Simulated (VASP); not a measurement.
Wanted: the native input for a VASP 6.6.1 run.

```
Task                               : single point
Functional                         : PBE-based screened hybrid with 20 % exact exchange
Potentials or basis                : VASP PAW PBE potentials, release 64 (Pb_d, S)
Cutoff                             : 400 eV
k mesh                             : 4 × 4 × 4
Occupations                        : fermi-dirac, width 0.02 eV
Spin                               : no spin polarisation
Dipole correction                  : no
Grid for exact exchange (PRECFOCK) : Normal
Share of exact exchange            : 0.2
Further INCAR settings             : ALGO = Normal; EDIFF = 1e-06; NBANDS = 20
Screening parameter                : 0.2078 1/Å
```

Crystal: PbS2.

```
CELL_PARAMETERS angstrom
0.00000 3.36521 3.36521
3.36521 0.00000 3.36521
3.36521 3.36521 0.00000
ATOMIC_POSITIONS crystal
Pb 0.00000 0.00000 0.00000
S 0.25000 0.25000 0.25000
S 0.75000 0.75000 0.75000
```

One way to write it, as run:

POSCAR

```
PbS2
1.0
    0.0000000000      3.3652050380      3.3652050380
    3.3652050380      0.0000000000      3.3652050380
    3.3652050380      3.3652050380      0.0000000000
Pb S
1 2
Direct
    0.0000000000      0.0000000000      0.0000000000
    0.2500000000      0.2500000000      0.2500000000
    0.7500000000      0.7500000000      0.7500000000
```

INCAR.step1

```
SYSTEM = PbS2
PREC = Accurate
ENCUT = 400
EDIFF = 1E-5
ISMEAR = -1
SIGMA = 0.02
LREAL = .False.
LASPH = .True.
NELM = 120
ALGO = Normal
ISIF = 2
LWAVE = .True.
NBANDS = 20
GGA = PE
GGA_COMPAT = .False.
```

INCAR.step2

```
SYSTEM = PbS2
PREC = Accurate
ENCUT = 400
EDIFF = 1E-6
ISMEAR = -1
SIGMA = 0.02
LREAL = .False.
LASPH = .True.
NELM = 120
ALGO = Normal
ISIF = 2
LWAVE = .False.
LCHARG = .True.
GGA = PE
LHFCALC = .True.
AEXX = 0.2
HFSCREEN = 0.2078
PRECFOCK = Normal
LELF = .True.
LVHAR = .True.
NBANDS = 20
ISTART = 1
GGA_COMPAT = .False.
```

KPOINTS

```
regular mesh
0
Gamma
  4 4 4
  0 0 0
```

Potentials or basis: VASP PAW PBE potentials, release 64 (Pb_d, S).

The run is started by

```sh
$ cat potpaw_PBE.64/Pb_d/POTCAR potpaw_PBE.64/S/POTCAR > POTCAR
$ cp INCAR.step1 INCAR
$ mpirun -np 1 vasp_std > vasp.out
$ cp INCAR.step2 INCAR
$ mpirun -np 1 vasp_std > vasp.out
```

It gave:

```
Pressure               : -1.7 GPa
Band gap on the k mesh : zero (bands 13 and 14 overlap by 1.49 eV)
```

Caveat: the k points lie up to 0.40 Å⁻¹ apart, too coarse for converged energies and pressures of a metal; the structure was generated, so it needn't be the stable form of PbS2; the PAW data sets were made with another functional, which shifts forces and pressure a little; spin-orbit coupling is left out, which moves the levels of the heavy elements.

It took 18 min on 1 thread of Oxide Virtual Turin-like Processor, on a shared host, peak memory 0.25 GiB.
